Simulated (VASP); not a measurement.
# Mg2CdO3 (I4/mmm) in VASP: relaxation of cell and atoms with PBE

Aim: the relaxation of cell and atoms of Mg2CdO3 with PBE.

Program: VASP 6.6.1. These are calculated values, not measurements. Logs are shortened: lines on timing, memory, paths and dates and some standing lists are left out, and cuts for length are marked.

## 1. The cell of the first run

The structure is tetragonal, space group I4/mmm (No. 139). Conventional cell: a = 5.166 Å, b = 5.166 Å, c = 6.995 Å, α = 90.00°, β = 90.00°, γ = 90.00°. Mg (site symmetry mmm) has 2 O at 1.75 Å within 2.3 Å. Cd (site symmetry 4/mmm) has 4 Mg at 2.58 Å and 10 O at 3.12 to 3.50 Å within 3.5 Å. Within 2.3 Å of O (site symmetry -4m2) lie 2 Mg at 1.75 Å. Within 3.5 Å of O (site symmetry 4/mmm) lie 4 Mg at 2.58 Å and 8 O at 3.12 Å and 2 Cd at 3.50 Å.

The cell was generated, and may not be a known phase.

## 2. Relaxation of cell and atoms, PBE

Input file INCAR:

```
SYSTEM = Mg2CdO3
ALGO = Normal ; EDIFF = 1E-7
EDIFFG = -0.08 ; ENCUT = 600
GGA = PE ; GGA_COMPAT = .FALSE.
IBRION = 2 ; ISIF = 3
ISMEAR = 0 ; LASPH = .TRUE.
LCHARG = .FALSE. ; LREAL = .FALSE.
LWAVE = .FALSE. ; NELM = 120
NELMIN = 4 ; NSW = 36
PREC = Accurate ; SIGMA = 0.15
```

Input file KPOINTS:

```
k-points
0
G
  3 3 3
  0 0 0
```

Input file POSCAR:

```
Mg2CdO3
1.0
   -2.5830075900      2.5830075900      3.4975113900
    2.5830075900     -2.5830075900      3.4975113900
    2.5830075900      2.5830075900     -3.4975113900
Mg Cd O
2 1 3
Direct
    0.5000000000      0.0000000000      0.5000000000
    0.0000000000      0.5000000000      0.5000000000
    0.5000000000      0.5000000000      0.0000000000
    0.7500000000      0.2500000000      0.5000000000
    0.2500000000      0.7500000000      0.5000000000
    0.0000000000      0.0000000000      0.0000000000
```

Potentials or basis: VASP PAW PBE potentials, release 64 (Mg, Cd, O).

Launch:

```console
$ cat potpaw_PBE.64/Mg/POTCAR potpaw_PBE.64/Cd/POTCAR potpaw_PBE.64/O/POTCAR > POTCAR
$ mpirun -np 1 vasp_std > vasp.out
```

OUTCAR:

```text
SYSTEM = Mg2CdO3
   EDIFF = 1E-7
   EDIFFG = -0.08
   ENCUT = 600
   GGA = PE
   IBRION = 2
   ISIF = 3
   ISMEAR = 0
   LASPH = .TRUE.
   LREAL = .FALSE.
   NELM = 120
   NELMIN = 4
   NSW = 36
   PREC = Accurate

 ion  position               nearest neighbor table
   1  0.500  0.000  0.500-   4 1.75   5 1.75   3 2.58   6 2.58   3 2.58   6 2.58   2 3.50   2 3.50
                             2 3.65   2 3.65   2 3.65   2 3.65
   2  0.000  0.500  0.500-   4 1.75   5 1.75   3 2.58   6 2.58   6 2.58   3 2.58   1 3.50   1 3.50
                             1 3.65   1 3.65   1 3.65   1 3.65
   3  0.500  0.500  0.000-   1 2.58   2 2.58   1 2.58   2 2.58
   4  0.750  0.250  0.500-   1 1.75   2 1.75
   5  0.250  0.750  0.500-   1 1.75   2 1.75
   6  0.000  0.000  0.000-   1 2.58   2 2.58   2 2.58   1 2.58

  LATTYP: Found a body centered tetragonal cell.
 ALAT       =     5.1660151800
 C/A-ratio  =     1.3540461141

  Lattice vectors:

 A1 = (  -2.5830075900,   2.5830075900,   3.4975113900)
 A2 = (   2.5830075900,  -2.5830075900,   3.4975113900)
 A3 = (   2.5830075900,   2.5830075900,  -3.4975113900)

Analysis of symmetry for initial positions (statically):
=====================================================================
 Subroutine PRICEL returns:
 Original cell was already a primitive cell.

 Routine SETGRP: Setting up the symmetry group for a
 body centered tetragonal supercell.

 Subroutine GETGRP returns: Found 16 space group operations
 (whereof 16 operations were pure point group operations)
 out of a pool of 16 trial point group operations.

The static configuration has the point symmetry D_4h.

Analysis of symmetry for dynamics (positions and initial velocities):
=====================================================================
 Subroutine PRICEL returns:
 Original cell was already a primitive cell.

 Routine SETGRP: Setting up the symmetry group for a
 body centered tetragonal supercell.

 Subroutine GETGRP returns: Found 16 space group operations
 (whereof 16 operations were pure point group operations)
 out of a pool of 16 trial point group operations.

The dynamic configuration has the point symmetry D_4h.

 Subroutine INISYM returns: Found 16 space group operations
 (whereof 16 operations are pure point group operations),
 and found     1 'primitive' translations

----------------------------------------------------------------------------------------

                                     Primitive cell

  volume of cell :      93.3406

  direct lattice vectors                    reciprocal lattice vectors
    -2.583007590  2.583007590  3.497511390     0.000000000  0.193572796  0.142958791
     2.583007590 -2.583007590  3.497511390     0.193572796  0.000000000  0.142958791
     2.583007590  2.583007590 -3.497511390     0.193572796  0.193572796  0.000000000

  length of vectors
     5.057315725  5.057315725  5.057315725     0.240640070  0.240640070  0.273753273

  position of ions in fractional coordinates (direct lattice)
     0.500000000  0.000000000  0.500000000
     0.000000000  0.500000000  0.500000000
     0.500000000  0.500000000  0.000000000
     0.750000000  0.250000000  0.500000000
     0.250000000  0.750000000  0.500000000
     0.000000000  0.000000000  0.000000000

  ion indices of the primitive-cell ions
   primitive index   ion index
                 1           1
                 2           2
                 3           3
                 4           4
                 5           5
                 6           6

----------------------------------------------------------------------------------------

 KPOINTS: k-points

Automatic generation of k-mesh.
 Grid dimensions read from file:
 generate k-points for:    3    3    3

 Generating k-lattice:

  Cartesian coordinates                     Fractional coordinates (reciprocal lattice)
     0.000000000  0.064524265  0.047652930     0.333333333  0.000000000  0.000000000
     0.064524265  0.000000000  0.047652930     0.000000000  0.333333333  0.000000000
     0.064524265  0.064524265  0.000000000     0.000000000  0.000000000  0.333333333

  Length of vectors
     0.080213357  0.080213357  0.091251091

  Shift w.r.t. Gamma in fractional coordinates (k-lattice)
     0.000000000  0.000000000  0.000000000

 Subroutine IBZKPT returns following result:
 ===========================================

 Found      6 irreducible k-points:

 Following reciprocal coordinates:
            Coordinates               Weight
  0.000000  0.000000  0.000000      1.000000
  0.333333  0.000000 -0.000000      8.000000
  0.333333  0.333333 -0.000000      8.000000
 -0.333333  0.333333  0.000000      4.000000
 -0.333333  0.333333  0.333333      4.000000
 -0.333333 -0.333333  0.333333      2.000000
   k-points           NKPTS =      6   k-points in BZ     NKDIM =      6   number of bands    NBANDS=     21
   number of dos      NEDOS =    301   number of ions     NIONS =      6
   total plane-waves  NPLWV =  64000
   dimension x,y,z NGX =    40 NGY =   40 NGZ =   40
   dimension x,y,z NGXF=    80 NGYF=   80 NGZF=   80
   ions per type =               2   1   3
   NGX,Y,Z   is equivalent  to a cutoff of  13.15, 13.15, 13.15 a.u.
   NGXF,Y,Z  is equivalent  to a cutoff of  26.30, 26.30, 26.30 a.u.
 SYSTEM =  Mg2CdO3
   PREC   = accura    normal or accurate (medium, high low for compatibility)
   ISTART =      0    job   : 0-new  1-cont  2-samecut
   ICHARG =      2    charge: 1-file 2-atom 10-const
   ISPIN  =      1    spin polarized calculation?
   LNONCOLLINEAR =      F non collinear calculations
   LSORBIT =      F    spin-orbit coupling
   LASPH  =      T    aspherical Exc in radial PAW
   ENCUT  =  600.0 eV  44.10 Ry    6.64 a.u.  10.10 10.10 10.10*2*pi/ulx,y,z
   NELM   =    120;   NELMIN=  4; NELMDL= -5     # of ELM steps
   EDIFF  = 0.1E-06   stopping-criterion for ELM
   LREAL  =      F    real-space projection
   EDIFFG = -.8E-01   stopping-criterion for IOM
   NSW    =     36    number of steps for IOM
   IBRION =      2    ionic relax: 0-MD 1-quasi-New 2-CG
   NFREE  =      1    steps in history (QN), initial steepest desc. (CG)
   ISIF   =      3    stress and relaxation
   ISYM   =      2    0-nonsym 1-usesym 2-fastsym
   POTIM  = 0.5000    time-step for ionic-motion
   TEBEG  =    0.0;   TEEND  =   0.0 temperature during run
   PSTRESS=    0.0 pullay stress
   NELECT =      34.0000    total number of electrons
   NUPDOWN=      -1.0000    fix difference up-down
   EMIN   =  10.00;   EMAX   =-10.00  energy-range for DOS
   EFERMI =   0.00;   METHOD = LEGACY
   ISMEAR =     0;   SIGMA  =   0.15  broadening in eV -4-tet -1-fermi 0-gaus
   EFERMI_NEDOS =   21; number of points for ismear=-14 and -15
   IALGO  =     38    algorithm
   IMIX   =      4    mixing-type and parameters
     AMIX     =   0.40;   BMIX     =  1.00
     AMIX_MAG =   1.60;   BMIX_MAG =  1.00
  volume/ion in A,a.u.               =      15.56       104.98
  Fermi-wavevector in a.u.,A,eV,Ry     =   1.169170  2.209411 18.598597  1.366958
  Thomas-Fermi vector in A             =   2.305646
   LORBIT       =      0    0 simple, 1 ext, 2 COOP (PROOUT), +10 PAW based schemes
   GGA     = PE    functional components
   LHFCALC =     F    Hartree Fock is set to
   AEXX    =    0.0000 exact exchange contribution
   IVDW    =     0    specifies the selected vdW correction
   LEPSILON=     F    determine dielectric tensor
   LRPA    =     F    only Hartree local field effects (RPA)
 conjugate gradient relaxation of ions
 non-spin polarized calculation
 Gauss-broadening in eV      SIGMA  =   0.15
  energy-cutoff  :      600.00
  volume of cell :       93.34
 maximum number of plane-waves:      3130
   NGX = 21   NGY = 21   NGZ = 21

--------------------------------------- Ionic step        1  -------------------------------------------

 number of electron      33.9999989 magnetization

 Free energy of the ion-electron system (eV)
  ---------------------------------------------------
  ext. energy  EPLUGINS =         0.00000000
  ---------------------------------------------------
  free energy    TOTEN  =       -21.48643866 eV

  energy without entropy =      -21.41385984  energy(sigma->0) =      -21.45014925

 E-fermi :   0.2523     XC(G=0):  -9.3401

 val. band max:        0.1889844367   @ k =  -0.3333   0.3333   0.3333
 cond. band min:       0.2779182831   @ k =  -0.3333   0.3333   0.0000
 fundamental gap:      0.0889338464
 Fermi energy:         0.2523104508

 k-point     1 :       0.0000    0.0000    0.0000
  band No.  band energies     occupation
      1     -16.2592      2.00000
      2     -15.7209      2.00000
      3     -14.7614      2.00000
      4      -8.7182      2.00000
      5      -8.4621      2.00000
      6      -8.1744      2.00000
[... 13 lines left out ...]
     20       4.1400      0.00000
     21       6.5240      0.00000

 k-point     2 :       0.3333    0.0000   -0.0000
  band No.  band energies     occupation
      1     -16.1025      2.00000
      2     -15.8380      2.00000
      3     -14.8036      2.00000
      4      -8.6776      2.00000
      5      -8.4643      2.00000
      6      -8.1759      2.00000
[... 13 lines left out ...]
     20       4.0516      0.00000
     21       6.0654      0.00000
[... 267 lines left out ...]
 VOLUME and BASIS-vectors are now :
 -----------------------------------------------------------------------------
  energy-cutoff  :      600.00
  volume of cell :      101.98
      direct lattice vectors                 reciprocal lattice vectors
    -2.626186260  2.626186260  3.696475209     0.000000000  0.190390152  0.135263994
     2.626186260 -2.626186260  3.696475209     0.190390152  0.000000000  0.135263994
     2.626186260  2.626186260 -3.696475209     0.190390152  0.190390152  0.000000000

 POSITION                                       TOTAL-FORCE (eV/Angst)
 -----------------------------------------------------------------------------------
      0.00000      2.62619      0.00000        -0.000000      0.000000     -0.000000
      2.62619      0.00000      0.00000        -0.000000      0.000000     -0.000000
      0.00000      0.00000      3.69648        -0.000000      0.000000     -0.000000
      0.00000      2.62619      1.84824         0.000000     -0.000000     -0.000000
      2.62619      0.00000      1.84824         0.000000      0.000000      0.000000
      0.00000      0.00000     -0.00000        -0.000000      0.000000     -0.000000
 -----------------------------------------------------------------------------------
    total drift:                               -0.000000     -0.000000      0.000000

  FREE ENERGIE OF THE ION-ELECTRON SYSTEM (eV)
  ---------------------------------------------------
  free  energy   TOTEN  =       -21.8873780137 eV

  energy  without entropy=      -21.8000838537  energy(sigma->0) =      -21.84373093

--------------------------------------- Ionic step        6  -------------------------------------------

 number of electron      34.0000011 magnetization

 Free energy of the ion-electron system (eV)
  ---------------------------------------------------
  ext. energy  EPLUGINS =         0.00000000
  ---------------------------------------------------
  free energy    TOTEN  =       -21.89829344 eV

  energy without entropy =      -21.80032177  energy(sigma->0) =      -21.84930760

 E-fermi :  -0.5220     XC(G=0):  -8.7609

 val. band max:       -0.5232591890   @ k =  -0.3333  -0.3333   0.3333
 cond. band min:      -0.4853539371   @ k =  -0.3333   0.3333   0.0000
 fundamental gap:      0.0379052519
 Fermi energy:        -0.5219928710

 k-point     1 :       0.0000    0.0000    0.0000
  band No.  band energies     occupation
      1     -16.5936      2.00000
      2     -16.2320      2.00000
      3     -15.4638      2.00000
      4      -9.1101      2.00000
      5      -8.8944      2.00000
      6      -8.6488      2.00000
[... 13 lines left out ...]
     20       3.0622      0.00000
     21       5.4681      0.00000

 k-point     2 :       0.3333    0.0000   -0.0000
  band No.  band energies     occupation
      1     -16.4866      2.00000
      2     -16.3091      2.00000
      3     -15.4927      2.00000
      4      -9.0816      2.00000
      5      -8.8959      2.00000
      6      -8.6505      2.00000
[... 13 lines left out ...]
     20       3.0249      0.00000
     21       5.0503      0.00000
[... 99 lines left out ...]
  FORCE on cell =-STRESS in cart. coord.  units (eV):
  Direction    XX          YY          ZZ          XY          YZ          ZX
  --------------------------------------------------------------------------------------
  -------------------------------------------------------------------------------------
  Total       -0.2277402     -0.2277402      0.1022477      0.0000000      0.0000000      0.0000000
  in kB       -3.4216709     -3.4216709      1.5362158      0.0000000      0.0000000      0.0000000
  external PRESSURE =      -1.7690420 kB  Pullay stress =       0.0000000 kB

 VOLUME and BASIS-vectors are now :
 -----------------------------------------------------------------------------
  energy-cutoff  :      600.00
  volume of cell :      106.64
      direct lattice vectors                 reciprocal lattice vectors
    -2.689874972  2.689874972  3.684579318     0.000000000  0.185882246  0.135700702
     2.689874972 -2.689874972  3.684579318     0.185882246  0.000000000  0.135700702
     2.689874972  2.689874972 -3.684579318     0.185882246  0.185882246  0.000000000

 POSITION                                       TOTAL-FORCE (eV/Angst)
 -----------------------------------------------------------------------------------
      0.00000      2.68987      0.00000         0.000000     -0.000000      0.000000
      2.68987      0.00000      0.00000         0.000000     -0.000000      0.000000
      0.00000      0.00000      3.68458         0.000000     -0.000000      0.000000
      0.00000      2.68987      1.84229        -0.000000      0.000000      0.000000
      2.68987      0.00000      1.84229        -0.000000     -0.000000     -0.000000
      0.00000      0.00000     -0.00000         0.000000     -0.000000      0.000000
 -----------------------------------------------------------------------------------
    total drift:                               -0.000000     -0.000000      0.000000

  FREE ENERGIE OF THE ION-ELECTRON SYSTEM (eV)
  ---------------------------------------------------
  free  energy   TOTEN  =       -21.8982934354 eV

  energy  without entropy=      -21.8003217654  energy(sigma->0) =      -21.84930760

 reached required accuracy - stopping structural energy minimisation
```

It took 2.2 min on 1 thread of Intel Xeon (Emerald Rapids), shared host; peak memory 0.25 GiB.

What came out:

* Free energy: -21.8983 eV
* Relaxed volume: 17.77 Å³/atom
* Relaxed cell: a = 5.296 Å, b = 5.296 Å, c = 5.296 Å, α = 118.95°, β = 118.95°, γ = 91.83°
* Space group after relaxing (to 0.1 Å): I4/mmm (No. 139)
* Energy gained by relaxing: 68.6 meV/atom
* Ionic steps: 6
* Pressure after relaxing: -0.2 GPa
* Band gap on the k mesh: zero (bands 17 and 18 overlap by 0.29 eV)

Step by step:
```
step  energy change (eV)  largest force (eV/Å)  pressure (GPa)  volume (Å³)
   1              0.0000                0.0000           10.25        93.34
   2             -0.1571                0.0000           -4.08       107.15
   3             -0.3859                0.0000            0.89       100.59
   4             -0.3859                0.0000            1.03       100.44
   5             -0.4009                0.0000            0.67       101.98
   6             -0.4119                0.0000           -0.18       106.64
```

Final structure:
```yaml
crystal:
  lattice:
    - [-2.68987, 2.68987, 3.68458]
    - [2.68987, -2.68987, 3.68458]
    - [2.68987, 2.68987, -3.68458]
  atoms:
    - { symbol: Mg, position: [0.50000, 0.00000, 0.50000] }
    - { symbol: Mg, position: [0.00000, 0.50000, 0.50000] }
    - { symbol: Cd, position: [0.50000, 0.50000, 0.00000] }
    - { symbol: O, position: [0.75000, 0.25000, 0.50000] }
    - { symbol: O, position: [0.25000, 0.75000, 0.50000] }
    - { symbol: O, position: [0.00000, 0.00000, 0.00000] }
```

Levels at points of the mesh, in eV from the Fermi level:
| k point | band 15 | band 16 | band 17 | band 18 | band 19 | band 20 |
| --- | --- | --- | --- | --- | --- | --- |
| (0.00, 0.00, 0.00) | -1.20 | -0.59 | -0.59 | -0.26 | 3.58 | 3.58 |

Caveat: the k points lie up to 0.48 Å⁻¹ apart in the final cell; semilocal functionals underestimate gaps, and a narrow one can read as zero.

The gap in the log of VASP goes by the Fermi energy; the results here count the filled bands.